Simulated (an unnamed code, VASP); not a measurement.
YSe in VASP and in the unnamed code

```
CELL_PARAMETERS angstrom
0.00000 2.85150 2.85150
2.85150 0.00000 2.85150
2.85150 2.85150 0.00000
ATOMIC_POSITIONS crystal
Y 0.50000 0.50000 0.50000
Se 0.00000 0.00000 0.00000
```

Alike in both runs: task relaxation of cell and atoms; functional BLYP; dispersion D3(BJ); k mesh 8 × 8 × 8; no spin polarisation.

|  | VASP | unnamed code |
| --- | --- | --- |
| version | VASP 6.6.1 | unnamed code |
| potentials or method | VASP PAW PBE potentials, release 64 (Y_sv, Se), cutoff 500 eV | plane waves, PAW |
| occupations | methfessel-paxton of order 1, width 0.1 eV | cold, width 0.1 eV |
| valence electrons in the cell | 17 | 27 |

```tsv
	VASP	unnamed code	unnamed code less VASP
relaxed volume (Å³/atom)	23.26	23.19	-0.078
relaxed length of the cell vector where the two differ most in proportion (Å)	4.037	4.033	-0.0045
```

VASP's potentials were made for PBE, not for BLYP. VASP's potentials hold 17 valence electrons a cell and the unnamed code's 27, so a difference there can come from the potentials and not from the codes.
